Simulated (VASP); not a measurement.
# Cs (Fm-3m) in VASP: single point with PBE

Aim: the single point of Cs with PBE.

All numbers are computed with VASP 6.6.1; they aren't measurements. Logs are shortened: lines on timing, memory, paths and dates and some standing lists are left out, and cuts for length are marked.

## (1) The cell of the first run

It takes space group Fm-3m (No. 225, cubic). The conventional cell has a = 7.623 Å, b = 7.623 Å, c = 7.623 Å, α = 90.00°, β = 90.00°, γ = 90.00°.

This isn't the form of Cs at room conditions, which is bcc.

## (2) Single point, PBE, non-collinear spin, zero start, spin-orbit coupling

The input, INCAR:

```
SYSTEM = Cs
PREC     = Accurate       ! precision mode
ENCUT    = 520            ! plane-wave cutoff, eV
EDIFF    = 1E-6           ! SCF threshold, eV
ISMEAR   = 0              ! smearing method
SIGMA    = 0.05           ! smearing width, eV
LREAL    = .False.        ! projectors in reciprocal space
LASPH    = .True.         ! aspherical terms in the spheres
NELM     = 150            ! most SCF steps
ALGO     = Normal         ! electronic algorithm
ISIF     = 2              ! what is computed and relaxed
LWAVE    = .False.        ! write WAVECAR
LCHARG   = .False.        ! write CHGCAR
MAGMOM   = 0 0 0          ! initial moments
LORBIT   = 11             ! projections on sites
LSORBIT  = .True.         ! spin-orbit coupling
GGA_COMPAT= .False.      
LORBMOM  = .True.       
GGA      = PE             ! functional
NBANDS   = 20             ! bands
```

The input, KPOINTS:

```
regular mesh
0
Gamma
  10 10 10
  0 0 0
```

The input, POSCAR:

```
Cs
1.0
    0.0000000000      3.8112616062      3.8112616062
    3.8112616062      0.0000000000      3.8112616062
    3.8112616062      3.8112616062      0.0000000000
Cs
1
Direct
    0.0000000000      0.0000000000      0.0000000000
```

Potentials or basis: VASP PAW PBE potentials, release 64 (Cs_sv).

Command:

```bash
> cat potpaw_PBE.64/Cs_sv/POTCAR > POTCAR
> mpirun -np 1 vasp_ncl > vasp.out
```

OUTCAR:

```text
SYSTEM = Cs
   PREC = Accurate
   ENCUT = 520
   EDIFF = 1E-6
   ISMEAR = 0
   LREAL = .False.
   LASPH = .True.
   NELM = 150
   ISIF = 2
   LORBIT = 11
   LSORBIT = .True.
   GGA = PE

 ion  position               nearest neighbor table
   1  0.000  0.000  0.000-

  LATTYP: Found a face centered cubic cell.
 ALAT       =     7.6225232124

  Lattice vectors:

 A1 = (   0.0000000000,   3.8112616062,   3.8112616062)
 A2 = (   3.8112616062,   0.0000000000,   3.8112616062)
 A3 = (   3.8112616062,   3.8112616062,   0.0000000000)

Analysis of symmetry for initial positions (statically):
=====================================================================
 Subroutine PRICEL returns:
 Original cell was already a primitive cell.

 Routine SETGRP: Setting up the symmetry group for a
 face centered cubic supercell.

 Subroutine GETGRP returns: Found 48 space group operations
 (whereof 48 operations were pure point group operations)
 out of a pool of 48 trial point group operations.

The static configuration has the point symmetry O_h .

Analysis of symmetry for dynamics (positions and initial velocities):
=====================================================================
 Subroutine PRICEL returns:
 Original cell was already a primitive cell.

 Routine SETGRP: Setting up the symmetry group for a
 face centered cubic supercell.

 Subroutine GETGRP returns: Found 48 space group operations
 (whereof 48 operations were pure point group operations)
 out of a pool of 48 trial point group operations.

The dynamic configuration has the point symmetry O_h .

Analysis of structural, dynamic, and magnetic symmetry:
=====================================================================
 Subroutine PRICEL returns:
 Original cell was already a primitive cell.

 Routine SETGRP: Setting up the symmetry group for a
 face centered cubic supercell.

 Subroutine GETGRP returns: Found 48 space group operations
 (whereof 48 operations were pure point group operations)
 out of a pool of 48 trial point group operations.

The overall configuration has the point symmetry O_h .

 Subroutine INISYM returns: Found 48 space group operations
 (whereof 48 operations are pure point group operations),
 and found     1 'primitive' translations

----------------------------------------------------------------------------------------

                                     Primitive cell

  volume of cell :     110.7226

  direct lattice vectors                    reciprocal lattice vectors
     0.000000000  3.811261606  3.811261606    -0.131190155  0.131190155  0.131190155
     3.811261606  0.000000000  3.811261606     0.131190155 -0.131190155  0.131190155
     3.811261606  3.811261606  0.000000000     0.131190155  0.131190155 -0.131190155

  length of vectors
     5.389937853  5.389937853  5.389937853     0.227228014  0.227228014  0.227228014

  position of ions in fractional coordinates (direct lattice)
     0.000000000  0.000000000  0.000000000

  ion indices of the primitive-cell ions
   primitive index   ion index
                 1           1

----------------------------------------------------------------------------------------

 KPOINTS: regular mesh

Automatic generation of k-mesh.
 Grid dimensions read from file:
 generate k-points for:   10   10   10

 Generating k-lattice:

  Cartesian coordinates                     Fractional coordinates (reciprocal lattice)
    -0.013119015  0.013119015  0.013119015     0.100000000  0.000000000  0.000000000
     0.013119015 -0.013119015  0.013119015     0.000000000  0.100000000  0.000000000
     0.013119015  0.013119015 -0.013119015     0.000000000  0.000000000  0.100000000

  Length of vectors
     0.022722801  0.022722801  0.022722801

  Shift w.r.t. Gamma in fractional coordinates (k-lattice)
     0.000000000  0.000000000  0.000000000
[... 39 lines left out ...]
   NGX,Y,Z   is equivalent  to a cutoff of  12.34, 12.34, 12.34 a.u.
   NGXF,Y,Z  is equivalent  to a cutoff of  24.68, 24.68, 24.68 a.u.
 SYSTEM =  Cs
   PREC   = accura    normal or accurate (medium, high low for compatibility)
   ISTART =      0    job   : 0-new  1-cont  2-samecut
   ICHARG =      2    charge: 1-file 2-atom 10-const
   ISPIN  =      1    spin polarized calculation?
   LNONCOLLINEAR =      T non collinear calculations
   LSORBIT =      T    spin-orbit coupling
   LASPH  =      T    aspherical Exc in radial PAW
   ENCUT  =  520.0 eV  38.22 Ry    6.18 a.u.  10.02 10.02 10.02*2*pi/ulx,y,z
   NELM   =    150;   NELMIN=  2; NELMDL= -5     # of ELM steps
   EDIFF  = 0.1E-05   stopping-criterion for ELM
   LREAL  =      F    real-space projection
   EDIFFG = 0.1E-04   stopping-criterion for IOM
   NSW    =      0    number of steps for IOM
   IBRION =     -1    ionic relax: 0-MD 1-quasi-New 2-CG
   NFREE  =      0    steps in history (QN), initial steepest desc. (CG)
   ISIF   =      2    stress and relaxation
   ISYM   =      2    0-nonsym 1-usesym 2-fastsym
   POTIM  = 0.5000    time-step for ionic-motion
   TEBEG  =    0.0;   TEEND  =   0.0 temperature during run
   PSTRESS=    0.0 pullay stress
   NELECT =       9.0000    total number of electrons
   NUPDOWN=      -1.0000    fix difference up-down
   EMIN   =  10.00;   EMAX   =-10.00  energy-range for DOS
   EFERMI =   0.00;   METHOD = LEGACY
   ISMEAR =     0;   SIGMA  =   0.05  broadening in eV -4-tet -1-fermi 0-gaus
   EFERMI_NEDOS =   21; number of points for ismear=-14 and -15
   IALGO  =     38    algorithm
   IMIX   =      4    mixing-type and parameters
     AMIX     =   0.40;   BMIX     =  1.00
     AMIX_MAG =   1.60;   BMIX_MAG =  1.00
  volume/ion in A,a.u.               =     110.72       747.19
  Fermi-wavevector in a.u.,A,eV,Ry     =   0.709159  1.340116  6.842457  0.502906
  Thomas-Fermi vector in A             =   1.795667
   LORBIT       =     11    0 simple, 1 ext, 2 COOP (PROOUT), +10 PAW based schemes
   GGA     = PE    functional components
   LHFCALC =     F    Hartree Fock is set to
   AEXX    =    0.0000 exact exchange contribution
   IVDW    =     0    specifies the selected vdW correction
   LEPSILON=     F    determine dielectric tensor
   LRPA    =     F    only Hartree local field effects (RPA)
 Gauss-broadening in eV      SIGMA  =   0.05
  energy-cutoff  :      520.00
  volume of cell :      110.72
 maximum number of plane-waves:      6000
   NGX = 21   NGY = 21   NGZ = 21

 number of electron       9.0000001 magnetization      -0.0000000     -0.0000000     -0.0000000

 number of electron       9.0000001 magnetization       0.0000000      0.0000000      0.0000000

 Free energy of the ion-electron system (eV)
  ---------------------------------------------------
  ext. energy  EPLUGINS =         0.00000000
  ---------------------------------------------------
  free energy    TOTEN  =        -1.01071085 eV

  energy without entropy =       -1.00872852  energy(sigma->0) =       -1.00971969

 E-fermi :   0.5336     XC(G=0):  -5.5038

 val. band max:        0.5060580867   @ k =   0.5000   0.0000   0.0000
 cond. band min:       0.5548714442   @ k =   0.4000   0.4000   0.0000
 fundamental gap:      0.0488133575
 Fermi energy:         0.5335993470

 k-point     1 :       0.0000    0.0000    0.0000
  band No.  band energies     occupation
      1     -23.2824      1.00000
      2     -23.2824      1.00000
      3     -11.1010      1.00000
      4     -11.1010      1.00000
      5      -9.5224      1.00000
      6      -9.5224      1.00000
[... 541 lines left out ...]
     19       4.8827      0.00000
     20       4.8827      0.00000

 [... further k-points ...]
[... 5 lines left out ...]
  --------------------------------------------------------------------------------------
  -------------------------------------------------------------------------------------
  Total        0.0836842      0.0836842      0.0836842     -0.0000000     -0.0000000      0.0000000
  in kB        1.2109266      1.2109266      1.2109266     -0.0000000     -0.0000000      0.0000000
  external PRESSURE =       1.2109266 kB  Pullay stress =       0.0000000 kB

 VOLUME and BASIS-vectors are now :
 -----------------------------------------------------------------------------
  energy-cutoff  :      520.00
  volume of cell :      110.72
      direct lattice vectors                 reciprocal lattice vectors
     0.000000000  3.811261606  3.811261606    -0.131190155  0.131190155  0.131190155
     3.811261606  0.000000000  3.811261606     0.131190155 -0.131190155  0.131190155
     3.811261606  3.811261606  0.000000000     0.131190155  0.131190155 -0.131190155

 POSITION                                       TOTAL-FORCE (eV/Angst)
 -----------------------------------------------------------------------------------
      0.00000      0.00000      0.00000        -0.000000      0.000000      0.000000
 -----------------------------------------------------------------------------------
    total drift:                               -0.000000     -0.000000     -0.000000

  FREE ENERGIE OF THE ION-ELECTRON SYSTEM (eV)
  ---------------------------------------------------
  free  energy   TOTEN  =        -1.0107108472 eV

  energy  without entropy=       -1.0087285250  energy(sigma->0) =       -1.00971969

 orbital moment (x)

 # of ion     p       d       tot
 ----------------------------------------
  1        -0.000  -0.000  -0.000
 ----------------------------------------
           -0.000  -0.000  -0.000

 orbital moment (y)

 # of ion     p       d       tot
 ----------------------------------------
  1        -0.000  -0.000  -0.000
 ----------------------------------------
           -0.000  -0.000  -0.000

 orbital moment (z)

 # of ion     p       d       tot
 ----------------------------------------
  1        -0.000   0.000  -0.000
 ----------------------------------------
           -0.000   0.000  -0.000

 Spin-Orbit-Coupling matrix elements

 Ion:    1  E_soc:     -0.3271107
 l=   1
     0.0000000    -0.0545166    -0.0545166
    -0.0545166     0.0000000    -0.0545166
    -0.0545166    -0.0545166     0.0000000
 l=   2
     0.0000000     0.0000004     0.0000000     0.0000004    -0.0000022
     0.0000004     0.0000000    -0.0000017     0.0000004    -0.0000006
     0.0000000    -0.0000017     0.0000000    -0.0000017     0.0000000
     0.0000004     0.0000004    -0.0000017     0.0000000    -0.0000006
    -0.0000022    -0.0000006     0.0000000    -0.0000006     0.0000000
 l=   3
     0.0000000     0.0000000     0.0000000     0.0000000     0.0000000     0.0000000     0.0000000
     0.0000000     0.0000000     0.0000000     0.0000000     0.0000000     0.0000000     0.0000000
     0.0000000     0.0000000     0.0000000     0.0000000     0.0000000     0.0000000     0.0000000
     0.0000000     0.0000000     0.0000000     0.0000000     0.0000000     0.0000000     0.0000000
     0.0000000     0.0000000     0.0000000     0.0000000     0.0000000     0.0000000     0.0000000
     0.0000000     0.0000000     0.0000000     0.0000000     0.0000000     0.0000000     0.0000000
     0.0000000     0.0000000     0.0000000     0.0000000     0.0000000     0.0000000     0.0000000

 total charge

# of ion       s       p       d       tot
------------------------------------------
    1        1.856   4.678   0.010   6.544

 magnetization (x)

# of ion       s       p       d       tot
------------------------------------------
    1       -0.000   0.000   0.000  -0.000

 magnetization (y)

# of ion       s       p       d       tot
------------------------------------------
    1        0.000   0.000   0.000   0.000

 magnetization (z)

# of ion       s       p       d       tot
------------------------------------------
    1        0.000  -0.000  -0.000   0.000
```

It took 2.5 min on 1 thread of AMD EPYC 7R13 (Zen 3), shared host; peak memory 0.52 GiB.

What came out:

```
Free energy                                           : -1.0107 eV
Pressure                                              : 0.1 GPa
Net moment                                            : 0.00 μB per cell
Valence electrons inside the program's atomic spheres : Cs 6.54
```

Moments on the atoms (μB; x, y, z):
```
Cs  0.00 0.00 0.00
```
